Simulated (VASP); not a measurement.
# SnSe (Pnma) in VASP: electric field gradients with r2SCAN+D3(BJ)

Aim: the electric field gradients of SnSe with r2SCAN+D3(BJ).

Everything below comes from runs of VASP 6.6.1. Logs are shortened: lines on timing, memory, paths and dates and some standing lists are left out, and cuts for length are marked.

**Experimental background.**

From “Linear dichroism of the optical properties of SnS and SnSe van der Waals crystals”, 2024, arxiv:2409.17412, for a bulk crystal of SnSe at 300 K: band gap 0.89 eV (indirect).

The runs below are set against these values where they give the same quantity.

## Step 1: The cell of the first run

The structure is orthorhombic, space group Pnma (No. 62). Conventional cell: a = 11.523 Å, b = 4.113 Å, c = 4.598 Å, α = 90.00°, β = 90.00°, γ = 90.00°. Sn (site symmetry m) has 6 Se at 2.76 to 3.49 Å and 2 Sn at 3.58 Å within 3.6 Å. Within 3.6 Å of Se (site symmetry m) lie 6 Sn at 2.76 to 3.49 Å.

## Step 2: Electric field gradients, r2SCAN+D3(BJ)

POSCAR reads:

```
SnSe
1.0
   11.5232750842      0.0000000000      0.0000000000
    0.0000000000      4.1133302617      0.0000000000
    0.0000000000      0.0000000000      4.5983493329
Sn Se
4 4
Direct
    0.1179098828      0.2500000000      0.1177042436
    0.3820901172      0.7500000000      0.6177042436
    0.6179098828      0.2500000000      0.3822957564
    0.8820901172      0.7500000000      0.8822957564
    0.3534145608      0.2500000000      0.0134790041
    0.1465854392      0.7500000000      0.5134790041
    0.8534145608      0.2500000000      0.4865209959
    0.6465854392      0.7500000000      0.9865209959
```

INCAR.step1 reads:

```
SYSTEM = SnSe
PREC     = Accurate       ! precision mode
ENCUT    = 520            ! plane-wave cutoff, eV
ISMEAR   = 0              ! smearing method
SIGMA    = 0.05           ! smearing width, eV
LREAL    = .FALSE.        ! projectors in reciprocal space
LASPH    = .TRUE.         ! aspherical terms in the spheres
NELM     = 60             ! most SCF steps
NBANDS   = 50             ! bands
GGA      = PE             ! functional
ALGO     = Normal         ! electronic algorithm
EDIFF    = 1E-4           ! SCF threshold, eV
LWAVE    = .TRUE.         ! write WAVECAR
LCHARG   = .FALSE.        ! write CHGCAR
KPAR     = 4
```

INCAR.step2 reads:

```
SYSTEM = SnSe
PREC     = Accurate       ! precision mode
ENCUT    = 520            ! plane-wave cutoff, eV
EDIFF    = 1E-8           ! SCF threshold, eV
ISMEAR   = 0              ! smearing method
SIGMA    = 0.05           ! smearing width, eV
LREAL    = .FALSE.        ! projectors in reciprocal space
LASPH    = .TRUE.         ! aspherical terms in the spheres
NELM     = 60             ! most SCF steps
ALGO     = Normal         ! electronic algorithm
ISIF     = 2              ! what is computed and relaxed
LWAVE    = .FALSE.        ! write WAVECAR
LCHARG   = .FALSE.        ! write CHGCAR
METAGGA  = R2SCAN         ! meta-GGA
LMIXTAU  = .TRUE.       
IVDW     = 12             ! dispersion correction
VDW_S6   = 1.0          
VDW_S8   = 0.78981345   
VDW_A1   = 0.49484001   
VDW_A2   = 5.73083694   
LEFG     = .TRUE.       
NBANDS   = 50             ! bands
ISTART   = 1            
KPAR     = 4
```

KPOINTS reads:

```
Automatic mesh
0
G
  4 8 6
  0 0 0
```

Potentials or basis: VASP PAW PBE potentials, release 64 (Sn_d, Se).

Run with:

```
cat potpaw_PBE.64/Sn_d/POTCAR potpaw_PBE.64/Se/POTCAR > POTCAR
cp INCAR.step1 INCAR
mpirun -np 4 vasp_std > vasp.out
cp INCAR.step2 INCAR
mpirun -np 4 vasp_std > vasp.out
```

OUTCAR:

```text
SYSTEM = SnSe
   PREC = Accurate
   ENCUT = 520
   EDIFF = 1E-8
   ISMEAR = 0
   LREAL = .FALSE.
   LASPH = .TRUE.
   NELM = 60
   ISIF = 2
   METAGGA = R2SCAN
   IVDW = 12
   ISTART = 1
 IVDW          = 12

 ion  position               nearest neighbor table
   1  0.118  0.250  0.118-   5 2.76   6 2.77   6 2.77   4 3.58   4 3.58
   2  0.382  0.750  0.618-   6 2.76   5 2.77   5 2.77   3 3.58   3 3.58
   3  0.618  0.250  0.382-   7 2.76   8 2.77   8 2.77   2 3.58   2 3.58
   4  0.882  0.750  0.882-   8 2.76   7 2.77   7 2.77   1 3.58   1 3.58
   5  0.353  0.250  0.013-   1 2.76   2 2.77   2 2.77
   6  0.147  0.750  0.513-   2 2.76   1 2.77   1 2.77
   7  0.853  0.250  0.487-   3 2.76   4 2.77   4 2.77
   8  0.647  0.750  0.987-   4 2.76   3 2.77   3 2.77

  LATTYP: Found a simple orthorhombic cell.
 ALAT       =     4.1133302617
 B/A-ratio  =     1.1179139627
 C/A-ratio  =     2.8014466019

  Lattice vectors:

 A1 = (   0.0000000000,   4.1133302617,   0.0000000000)
 A2 = (   0.0000000000,   0.0000000000,   4.5983493329)
 A3 = (  11.5232750842,   0.0000000000,   0.0000000000)

Analysis of symmetry for initial positions (statically):
=====================================================================
 Subroutine PRICEL returns:
 Original cell was already a primitive cell.

 Routine SETGRP: Setting up the symmetry group for a
 simple orthorhombic supercell.

 Subroutine GETGRP returns: Found  8 space group operations
 (whereof  2 operations were pure point group operations)
 out of a pool of  8 trial point group operations.

The static configuration has the point symmetry S_2 .
 The point group associated with its full space group is D_2h.

Analysis of symmetry for dynamics (positions and initial velocities):
=====================================================================
 Subroutine PRICEL returns:
 Original cell was already a primitive cell.

 Routine SETGRP: Setting up the symmetry group for a
 simple orthorhombic supercell.

 Subroutine GETGRP returns: Found  8 space group operations
 (whereof  2 operations were pure point group operations)
 out of a pool of  8 trial point group operations.

The dynamic configuration has the point symmetry S_2 .
 The point group associated with its full space group is D_2h.

 Subroutine INISYM returns: Found  8 space group operations
 (whereof  2 operations are pure point group operations),
 and found     1 'primitive' translations

----------------------------------------------------------------------------------------

                                     Primitive cell

  volume of cell :     217.9573

  direct lattice vectors                    reciprocal lattice vectors
    11.523275084  0.000000000  0.000000000     0.086780884  0.000000000  0.000000000
     0.000000000  4.113330262  0.000000000     0.000000000  0.243112013  0.000000000
     0.000000000  0.000000000  4.598349333     0.000000000  0.000000000  0.217469341

  length of vectors
    11.523275084  4.113330262  4.598349333     0.086780884  0.243112013  0.217469341

  position of ions in fractional coordinates (direct lattice)
     0.117909883  0.250000000  0.117704244
     0.382090117  0.750000000  0.617704244
     0.617909883  0.250000000  0.382295756
     0.882090117  0.750000000  0.882295756
     0.353414561  0.250000000  0.013479004
     0.146585439  0.750000000  0.513479004
     0.853414561  0.250000000  0.486520996
     0.646585439  0.750000000  0.986520996

  ion indices of the primitive-cell ions
   primitive index   ion index
                 1           1
                 2           2
                 3           3
                 4           4
                 5           5
                 6           6
                 7           7
                 8           8

----------------------------------------------------------------------------------------
[... 76 lines left out ...]
   ISIF   =      2    stress and relaxation
   ISYM   =      2    0-nonsym 1-usesym 2-fastsym
   POTIM  = 0.5000    time-step for ionic-motion
   TEBEG  =    0.0;   TEEND  =   0.0 temperature during run
   PSTRESS=    0.0 pullay stress
   NELECT =      80.0000    total number of electrons
   NUPDOWN=      -1.0000    fix difference up-down
   EMIN   =  10.00;   EMAX   =-10.00  energy-range for DOS
   EFERMI =   0.00;   METHOD = LEGACY
   ISMEAR =     0;   SIGMA  =   0.05  broadening in eV -4-tet -1-fermi 0-gaus
   EFERMI_NEDOS =   21; number of points for ismear=-14 and -15
   IALGO  =     38    algorithm
   IMIX   =      4    mixing-type and parameters
     AMIX     =   0.40;   BMIX     =  1.00
     AMIX_MAG =   1.60;   BMIX_MAG =  1.00
  volume/ion in A,a.u.               =      27.24       183.86
  Fermi-wavevector in a.u.,A,eV,Ry     =   1.172144  2.215031 18.693341  1.373922
  Thomas-Fermi vector in A             =   2.308577
   LORBIT       =      0    0 simple, 1 ext, 2 COOP (PROOUT), +10 PAW based schemes
   METAGGA = R2SCAN    functional components
   LHFCALC =     F    Hartree Fock is set to
   AEXX    =    0.0000 exact exchange contribution
   IVDW    =    12    specifies the selected vdW correction
   LEPSILON=     F    determine dielectric tensor
   LRPA    =     F    only Hartree local field effects (RPA)
 non-spin polarized calculation
 Gauss-broadening in eV      SIGMA  =   0.05
  energy-cutoff  :      520.00
  volume of cell :      217.96
 maximum number of plane-waves:      5949
 NGX is ok and might be reduce to    90

 number of electron      79.9999991 magnetization

 Free energy of the ion-electron system (eV)
  ---------------------------------------------------
  ext. energy  EPLUGINS =         0.00000000
  ---------------------------------------------------
  free energy    TOTEN  =      -159.82425269 eV

  energy without entropy =     -159.82425269  energy(sigma->0) =     -159.82425269

 E-fermi :   5.2634     XC(G=0): -10.1427

 val. band max:        5.0438875591   @ k =   0.0000   0.0000   0.3333
 cond. band min:       6.0373753988   @ k =   0.0000   0.3750   0.0000
 fundamental gap:      0.9934878398
 Fermi energy:         5.2633574613

 k-point     1 :       0.0000    0.0000    0.0000
  band No.  band energies     occupation
      1     -16.9258      2.00000
      2     -16.9092      2.00000
      3     -16.9057      2.00000
      4     -16.9002      2.00000
      5     -16.8966      2.00000
      6     -16.8963      2.00000
[... 1261 lines left out ...]
     49       9.6540      0.00000
     50       9.6540      0.00000

 [... further k-points ...]

------------------------ aborting loop because EDIFF is reached ----------------------------------------

 Edisp (eV)   -1.32644

 E8    (eV) :    -0.4673

  FORCE on cell =-STRESS in cart. coord.  units (eV):
  Direction    XX          YY          ZZ          XY          YZ          ZX
  --------------------------------------------------------------------------------------
  -------------------------------------------------------------------------------------
  Total       0.04926     0.03593     0.01571     0.00000    -0.00000     0.00000
  in kB       0.36210     0.26414     0.11547     0.00000    -0.00000     0.00000
  external pressure =        0.25 kB  Pullay stress =        0.00 kB

 VOLUME and BASIS-vectors are now :
 -----------------------------------------------------------------------------
  energy-cutoff  :      520.00
  volume of cell :      217.96
      direct lattice vectors                 reciprocal lattice vectors
    11.523275084  0.000000000  0.000000000     0.086780884  0.000000000  0.000000000
     0.000000000  4.113330262  0.000000000     0.000000000  0.243112013  0.000000000
     0.000000000  0.000000000  4.598349333     0.000000000  0.000000000  0.217469341

 POSITION                                       TOTAL-FORCE (eV/Angst)
 -----------------------------------------------------------------------------------
      1.35871      1.02833      0.54125        -0.014798      0.000000     -0.012617
      4.40293      3.08500      2.84042         0.014798      0.000000     -0.012617
      7.12035      1.02833      1.75793        -0.014798      0.000000      0.012617
     10.16457      3.08500      4.05710         0.014798     -0.000000      0.012617
      4.07249      1.02833      0.06198         0.004710      0.000000      0.012747
      1.68914      3.08500      2.36116        -0.004710      0.000000      0.012747
      9.83413      1.02833      2.23719         0.004710     -0.000000     -0.012747
      7.45078      3.08500      4.53637        -0.004710      0.000000     -0.012747
 -----------------------------------------------------------------------------------
    total drift:                                0.000000      0.000000     -0.000000

  FREE ENERGIE OF THE ION-ELECTRON SYSTEM (eV)
  ---------------------------------------------------
  free  energy   TOTEN  =      -161.1506882811 eV

  energy  without entropy=     -161.1506882811  energy(sigma->0) =     -161.15068828

 Electric field gradients (V/A^2)
---------------------------------------------------------------------
 ion       V_xx      V_yy      V_zz      V_xy      V_xz      V_yz
---------------------------------------------------------------------
   1     -47.544    36.849    10.695    -0.000   -89.627     0.000
   2     -47.544    36.849    10.695    -0.000    89.627     0.000
   3     -47.544    36.849    10.695     0.000    89.627     0.000
   4     -47.544    36.849    10.695     0.000   -89.627     0.000
   5     -28.582    35.883    -7.302    -0.000   -54.367     0.000
   6     -28.582    35.883    -7.302     0.000    54.367     0.000
   7     -28.582    35.883    -7.302     0.000    54.367    -0.000
   8     -28.582    35.883    -7.302     0.000   -54.367    -0.000
---------------------------------------------------------------------

 Electric field gradients after diagonalization (V/A^2)
 (convention: |V_zz| > |V_xx| > |V_yy|)
----------------------------------------------------------------------
 ion       V_xx      V_yy      V_zz     asymmetry (V_yy - V_xx)/ V_zz
----------------------------------------------------------------------
   1      75.814    36.849  -112.663       0.346
   2      75.814    36.849  -112.663       0.346
   3      75.814    36.849  -112.663       0.346
   4      75.814    36.849  -112.663       0.346
   5      37.457    35.883   -73.340       0.021
   6      37.457    35.883   -73.340       0.021
   7      37.457    35.883   -73.340       0.021
   8      37.457    35.883   -73.340       0.021
----------------------------------------------------------------------

           NMR quadrupolar parameters

 Cq : quadrupolar parameter    Cq=e*Q*V_zz/h
 eta: asymmetry parameters     (V_yy - V_xx)/ V_zz
 Q  : nuclear electric quadrupole moment in mb (millibarn)
----------------------------------------------------------------------
 ion       Cq(MHz)       eta       Q (mb)
----------------------------------------------------------------------
   1      -0.272       0.346       1.000
   2      -0.272       0.346       1.000
   3      -0.272       0.346       1.000
   4      -0.272       0.346       1.000
   5      -0.177       0.021       1.000
   6      -0.177       0.021       1.000
   7      -0.177       0.021       1.000
   8      -0.177       0.021       1.000
----------------------------------------------------------------------
```

Run time: 19 min. Hardware: 4 MPI ranks of Oxide Virtual Turin-like, shared host; peak memory 0.69 GiB.

What came out:

```yaml
Free_energy: -161.1507 eV
Pressure: 0.0 GPa
Largest_force: 0.019 eV/Å
Band_gap_on_the_k_mesh: 0.99 eV (least direct gap 1.33 eV)
Largest_electric_field_gradient_by_atom: Sn -112.7; Se -73.3 V/Å²
Dispersion_energy_per_atom: -0.166 eV
```

Forces on the atoms (eV/Å):
```
Sn  -0.015  0.000 -0.013
Sn   0.015  0.000 -0.013
Sn  -0.015  0.000  0.013
Sn   0.015  0.000  0.013
Se   0.005  0.000  0.013
Se  -0.005  0.000  0.013
Se   0.005  0.000 -0.013
Se  -0.005  0.000 -0.013
```

Levels at points of the mesh, in eV from the valence-band top:
```
           k point  band 37  band 38  band 39  band 40  band 41  band 42  band 43  band 44
(0.00, 0.00, 0.00)    -1.63    -0.99    -0.82    -0.35     1.08     2.99     3.08     3.18
(0.50, 0.00, 0.00)    -1.88    -1.88    -0.53    -0.53     2.78     2.78     2.82     2.82
(0.00, 0.50, 0.00)    -1.09    -1.09    -1.01    -1.01     1.41     1.41     1.57     1.57
(0.50, 0.50, 0.00)    -1.22    -1.22    -1.22    -1.22     1.74     1.74     1.74     1.74
(0.00, 0.00, 0.50)    -0.84    -0.84    -0.09    -0.09     1.58     1.58     2.12     2.12
(0.50, 0.00, 0.50)    -0.57    -0.57    -0.10    -0.10     1.57     1.57     2.14     2.14
(0.00, 0.50, 0.50)    -2.26    -2.26    -1.38    -1.38     2.93     2.93     3.23     3.23
(0.50, 0.50, 0.50)    -1.51    -1.51    -1.51    -1.51     2.77     2.77     2.77     2.77
```

Electric field gradients, principal values (V/Å²):
```
atom   least  middle  greatest (by size)
1 Sn  36.849  75.814            -112.663
2 Sn  36.849  75.814            -112.663
3 Sn  36.849  75.814            -112.663
4 Sn  36.849  75.814            -112.663
5 Se  35.883  37.457             -73.340
6 Se  35.883  37.457             -73.340
7 Se  35.883  37.457             -73.340
8 Se  35.883  37.457             -73.340
```

Caveat: without QUAD_EFG the Cq values of the log hold for a quadrupole moment of 1 mb, not for the nuclei; the PAW data sets were made with another functional, which shifts forces and pressure a little; spin-orbit coupling is left out, which moves the levels of the heavy elements.

## Step 3: How close it comes

Step 2. Against the measured gap of SnSe, 0.89 eV (indirect; 300 K; “Linear dichroism of the optical properties of SnS and SnSe van der Waals crystals”, 2024, arxiv:2409.17412), the calculated 0.99 eV is off by +0.10 eV. 2 values of this kind are on record (0.89 to 0.99 eV); this one was drawn at random. Spin-orbit coupling on Se, Sn is left out. The value is that of r2SCAN+D3(BJ) on a finite k mesh, which can miss the band edges, without temperature or zero-point motion.
